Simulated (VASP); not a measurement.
# MgTi6O16 (a cell with a defect) in VASP: notebook, part 2 of 2

VASP 6.6.1.

## 4. Single point, PBE

The input, INCAR:

```
PREC     = Accurate       # precision mode
ENCUT    = 520            # plane-wave cutoff, eV
EDIFF    = 1E-6           # SCF threshold, eV
ISMEAR   = -1             # smearing method
SIGMA    = 0.01           # smearing width, eV
LREAL    = False          # projectors in reciprocal space
LASPH    = True           # aspherical terms in the spheres
NELM     = 120            # most SCF steps
ALGO     = Normal         # electronic algorithm
ISIF     = 2              # what is computed and relaxed
LWAVE    = False          # write WAVECAR
LCHARG   = False          # write CHGCAR
GGA      = PE             # functional
NELECT   = 174.0        
NBANDS   = 102            # bands
GGA_COMPAT= False
```

The input, KPOINTS:

```
regular mesh
0
Gamma
  1 1 1
```

The input, POSCAR:

```
MgTi6O16
1.0
    4.6435389800      4.6435389800      0.0000000000
   -4.6435389800      4.6435389800      0.0000000000
    0.0000000000      0.0000000000      5.9273749100
Ti O Mg
6 16 1
Direct
    0.1290921650      0.4408362908     -0.0293139885
    0.4960758400      0.0485910641     -0.0245208043
   -0.0138535501     -0.0646740560      0.2136628810
   -0.0357231846      0.4971587425      0.5078517971
    0.4758066013     -0.0111844652      0.4683203007
   -0.0046966333      0.0309798196      0.7186640064
    0.1549043742      0.5432256542      0.2572568841
    0.6967608141     -0.0187227889      0.2596979309
    0.0270458589      0.1679521812      0.0345085309
    0.5331682389      0.7524438828     -0.0960119798
   -0.0222414414      0.7918615556     -0.0294371459
    0.3935463895      0.3008914119      0.0004010207
    0.2952722064     -0.0804974399      0.2519892908
    0.7334385508      0.5142473252      0.3612332664
    0.2330334697      0.5392559448      0.7066836607
    0.7097533830      0.0941341296      0.7928071147
    0.0128280392      0.2030672089      0.4831263491
    0.5738575710      0.7590219475      0.6647602117
   -0.0278512791      0.8099771567      0.5278191522
    0.4478516297      0.2436046095      0.4533894078
    0.2867807303      0.0052728103      0.7499193264
    0.8786454723      0.4547289275      0.8068288361
    0.4859732006      0.5040876172      0.5493188890
```

Potentials or basis: VASP PAW PBE potentials, release 64 (Ti_sv, O, Mg).

Launch:

```bash
> cat potpaw_PBE.64/Ti_sv/POTCAR potpaw_PBE.64/O/POTCAR potpaw_PBE.64/Mg/POTCAR > POTCAR
> mpirun -np 1 vasp_gam > vasp.out
```

OUTCAR:

```text
PREC = Accurate
   ENCUT = 520
   EDIFF = 1E-6
   ISMEAR = -1
   LREAL = False
   LASPH = True
   NELM = 120
   ISIF = 2
   GGA = PE
   NELECT = 174.0

 ion  position               nearest neighbor table
   1  0.129  0.441  0.971-  15 1.83   7 1.83  22 1.91   9 1.95  12 1.97
   2  0.496  0.049  0.975-  12 1.79  16 1.80  21 1.94  10 2.01   8 2.18  13 2.27
   3  0.986  0.935  0.214-  11 1.72   9 1.88   8 1.94  19 2.04  13 2.05  17 2.38
   4  0.964  0.497  0.508-  14 1.75  22 1.88  17 1.96   7 1.97  19 2.06  15 2.14  23 3.15
   5  0.476  0.989  0.468-  20 1.69  13 1.80   8 1.91  18 2.01  21 2.08  23 3.22
   6  0.995  0.031  0.719-  17 1.80  19 1.85  21 1.93  16 1.97   9 2.09  11 2.17
   7  0.155  0.543  0.257-   1 1.83   4 1.97  23 2.79
   8  0.697  0.981  0.260-   5 1.91   3 1.94   2 2.18
   9  0.027  0.168  0.035-   3 1.88   1 1.95   6 2.09
  10  0.533  0.752  0.904-  18 1.44   2 2.01  23 2.68
  11  0.978  0.792  0.971-   3 1.72   6 2.17
  12  0.394  0.301  0.000-   2 1.79   1 1.97
  13  0.295  0.920  0.252-   5 1.80   3 2.05   2 2.27
  14  0.733  0.514  0.361-   4 1.75  23 1.97
  15  0.233  0.539  0.707-   1 1.83  23 1.92   4 2.14
  16  0.710  0.094  0.793-   2 1.80   6 1.97
  17  0.013  0.203  0.483-   6 1.80   4 1.96   3 2.38
  18  0.574  0.759  0.665-  10 1.44  23 1.90   5 2.01
  19  0.972  0.810  0.528-   6 1.85   3 2.04   4 2.06
  20  0.448  0.244  0.453-   5 1.69  23 1.82
  21  0.287  0.005  0.750-   6 1.93   2 1.94   5 2.08
  22  0.879  0.455  0.807-   4 1.88   1 1.91
  23  0.486  0.504  0.549-  20 1.82  18 1.90  15 1.92  14 1.97  10 2.68   7 2.79   4 3.15   5 3.22

  LATTYP: Found a simple tetragonal cell.
 ALAT       =     6.5669558029
 C/A-ratio  =     0.9026061828

  Lattice vectors:

 A1 = (   4.6435389800,   4.6435389800,   0.0000000000)
 A2 = (  -4.6435389800,   4.6435389800,   0.0000000000)
 A3 = (   0.0000000000,   0.0000000000,   5.9273749100)

Analysis of symmetry for initial positions (statically):
=====================================================================
 Subroutine PRICEL returns:
 Original cell was already a primitive cell.

 Routine SETGRP: Setting up the symmetry group for a
 simple tetragonal supercell.

 Subroutine GETGRP returns: Found  1 space group operations
[... 163 lines left out ...]
   IVDW    =     0    specifies the selected vdW correction
   LEPSILON=     F    determine dielectric tensor
   LRPA    =     F    only Hartree local field effects (RPA)
 non-spin polarized calculation
  energy-cutoff  :      520.00
  volume of cell :      255.62
 maximum number of plane-waves:      3432
 NGX is ok and might be reduce to    50
   NGX = 25   NGY = 25   NGZ = 23

 number of electron     174.0000005 magnetization

 Free energy of the ion-electron system (eV)
  ---------------------------------------------------
  ext. energy  EPLUGINS =         0.00000000
  ---------------------------------------------------
  free energy    TOTEN  =      -165.66797545 eV

  energy without entropy =     -165.66797545  energy(sigma->0) =     -165.66797545

 E-fermi :   4.2318     XC(G=0): -10.8707

 val. band max:        3.9508564764   @ k =   0.0000   0.0000   0.0000
 cond. band min:       6.1555417889   @ k =   0.0000   0.0000   0.0000
 fundamental gap:      2.2046853125
 Fermi energy:         4.2318054134

 k-point     1 :       0.0000    0.0000    0.0000
  band No.  band energies     occupation
      1     -53.0968      2.00000
      2     -52.9618      2.00000
      3     -52.8223      2.00000
      4     -52.6440      2.00000
      5     -52.6219      2.00000
      6     -52.5712      2.00000
[... 91 lines left out ...]
     98       7.4826      0.00000
     99       7.5197      0.00000
 [bands above 99 left out]

------------------------ aborting loop because EDIFF is reached ----------------------------------------

  FORCE on cell =-STRESS in cart. coord.  units (eV):
  Direction    XX          YY          ZZ          XY          YZ          ZX
  --------------------------------------------------------------------------------------
  -------------------------------------------------------------------------------------
  Total       50.3441694     60.6481607     46.4795158     -8.1784092      3.8998175     -2.2919551
  in kB      315.5507218    380.1348024    291.3275746    -51.2612077     24.4435503    -14.3656770
  external PRESSURE =     329.0043663 kB  Pullay stress =       0.0000000 kB

 VOLUME and BASIS-vectors are now :
 -----------------------------------------------------------------------------
  energy-cutoff  :      520.00
  volume of cell :      255.62
      direct lattice vectors                 reciprocal lattice vectors
     4.643538980  4.643538980  0.000000000     0.107676495  0.107676495  0.000000000
    -4.643538980  4.643538980  0.000000000    -0.107676495  0.107676495  0.000000000
     0.000000000  0.000000000  5.927374910     0.000000000  0.000000000  0.168708748

 POSITION                                       TOTAL-FORCE (eV/Angst)
 -----------------------------------------------------------------------------------
     -1.44760      2.64649      5.75362         0.013158     -0.015530      0.024483
      2.07791      2.52918      5.78203         0.028371     -0.036206      0.066158
      0.23599      8.92243      1.26646        -0.019197      0.061357      0.133431
      2.16908      6.78623      3.01023         0.031756      0.047180      0.012088
     -2.38218      6.80103      2.77591         0.130549     -0.044672      0.033685
      4.47787      4.76559      4.25979         0.008029     -0.009230      0.043493
[... 15 lines left out ...]
      1.96847      6.19158      4.78238        -0.041835     -0.045758      0.027482
     -0.08411      4.59739      3.25602        -0.021171      0.012836     -0.022371
 -----------------------------------------------------------------------------------
    total drift:                               -0.000227     -0.000313     -0.001240

  FREE ENERGIE OF THE ION-ELECTRON SYSTEM (eV)
  ---------------------------------------------------
  free  energy   TOTEN  =      -165.6679754531 eV

  energy  without entropy=     -165.6679754531  energy(sigma->0) =     -165.66797545
```

It took 40 s on 1 thread of Intel Xeon 8481C, shared host; peak memory 0.32 GiB.

What came out:

```
Free energy   : -165.6680 eV
Largest force : 0.229 eV/Å
```

Forces in eV/Å, atoms in the order of the input:
```
Ti   0.013 -0.016  0.024
Ti   0.028 -0.036  0.066
Ti  -0.019  0.061  0.133
Ti   0.032  0.047  0.012
Ti   0.131 -0.045  0.034
Ti   0.008 -0.009  0.043
O    0.006  0.052  0.034
O   -0.023 -0.009 -0.003
O   -0.017  0.022 -0.004
O    0.002 -0.045  0.224
O    0.071 -0.078 -0.121
O   -0.061  0.030  0.004
O   -0.012 -0.030 -0.027
O   -0.075 -0.072 -0.032
O    0.028  0.055 -0.046
O    0.006  0.039 -0.047
O   -0.017  0.024 -0.056
O    0.047  0.008 -0.224
O    0.027 -0.041 -0.003
O   -0.105  0.081 -0.005
O   -0.006 -0.005 -0.011
O   -0.042 -0.046  0.027
Mg  -0.021  0.013 -0.022
```

Caveat: the k points lie up to 1.06 Å⁻¹ apart, too coarse for converged energies, forces and pressures; the cell carries a net charge on a neutralising background, which shifts energy and pressure; the cell is charged against a uniform background, so pressure and absolute levels hang on convention.

## 5. Single point, PBE

The input, INCAR:

```
SYSTEM = MgTi6O16
PREC = Accurate ; ENCUT = 520
EDIFF = 1E-6 ; ISMEAR = -1
SIGMA = 0.01 ; LREAL = .FALSE.
LASPH = .TRUE. ; NELM = 120
ALGO = Normal ; ISIF = 2
LWAVE = .FALSE. ; LCHARG = .FALSE.
GGA = PE ; NBANDS = 102
NELECT = 174.0 ; GGA_COMPAT = .FALSE.
```

The input, KPOINTS:

```
regular mesh
0
G
  1 1 1
  0 0 0
```

The input, POSCAR:

```
MgTi6O16
1.0
    4.6435389800      4.6435389800      0.0000000000
   -4.6435389800      4.6435389800      0.0000000000
    0.0000000000      0.0000000000      5.9273749100
Ti O Mg
6 16 1
Direct
    0.0308944322      0.4929308249     -0.0407537913
    0.4994161802     -0.0086516987     -0.0207773259
   -0.0016076101     -0.0309992014      0.2136979724
   -0.0374189817      0.5159068354      0.4734404425
    0.5027451067     -0.0283353926      0.4880315559
    0.0037113934      0.0418088447      0.7121540419
    0.1763571930      0.5281231644      0.2699353465
    0.7103678927     -0.0351234265      0.2612890231
    0.0063362233      0.1946486298      0.0287128792
    0.4776210579      0.7329319329      0.0051246969
    0.0104294376      0.7984577099     -0.0180622960
    0.4806058503      0.2603572416      0.1306036841
    0.2768045031     -0.0401218770      0.2951525805
    0.7874982886      0.5292967305      0.2550341463
    0.2090089055      0.4752454991      0.7516369502
    0.7020738954      0.0382450757      0.7692459258
   -0.0147252990      0.2115045236      0.4819205877
    0.5109522091      0.7158883589      0.5314823253
   -0.0124527866      0.8135921796      0.5409335581
    0.4952900169      0.2701787377      0.3761845731
    0.2961441706      0.0425229552      0.7612481189
    0.8182639397      0.4868555017      0.7643034343
    0.4795872307      0.5492754580      0.2606840336
```

Launch:

```bash
> cat potpaw_PBE.64/Ti_sv/POTCAR potpaw_PBE.64/O/POTCAR potpaw_PBE.64/Mg/POTCAR > POTCAR
> mpirun -np 1 vasp_gam > vasp.out
```

Run time: 65 s. Hardware: 1 thread of Intel Xeon 8481C, shared host; peak memory 0.32 GiB.

The run converged. Its results:

| Quantity | Value |
| --- | --- |
| Free energy | -167.2256 eV |
| Largest force | 0.230 eV/Å |

Forces in eV/Å, atoms in the order of the input:
```
Ti  -0.056 -0.038  0.148
Ti  -0.099  0.100  0.024
Ti  -0.017  0.013  0.063
Ti   0.044  0.029  0.063
Ti  -0.110  0.122  0.024
Ti   0.009 -0.010  0.097
O    0.046  0.059 -0.011
O    0.003 -0.005 -0.006
O   -0.023  0.025 -0.013
O    0.113 -0.128  0.030
O    0.038 -0.033 -0.064
O   -0.030  0.001 -0.223
O    0.011 -0.007 -0.007
O   -0.077 -0.070 -0.072
O    0.086  0.074 -0.109
O    0.010  0.018 -0.017
O   -0.046  0.037 -0.077
O    0.122 -0.112 -0.008
O    0.032 -0.042 -0.032
O   -0.003  0.025  0.228
O   -0.004 -0.001 -0.012
O   -0.046 -0.048 -0.018
Mg  -0.001 -0.007 -0.007
```

Levels at points of the mesh, in eV from the Fermi level:
```tsv
k point	band 83	band 84	band 85	band 86	band 87	band 88	band 89	band 90	band 91	band 92
(0.00, 0.00, 0.00)	-1.47	-1.32	-1.08	-0.90	-0.38	1.62	1.81	2.02	2.21	2.36
```

Caveat: the k points lie up to 1.06 Å⁻¹ apart, too coarse for converged energies, forces and pressures; the cell carries a net charge on a neutralising background, which shifts energy and pressure; the cell is charged against a uniform background, so pressure and absolute levels hang on convention.
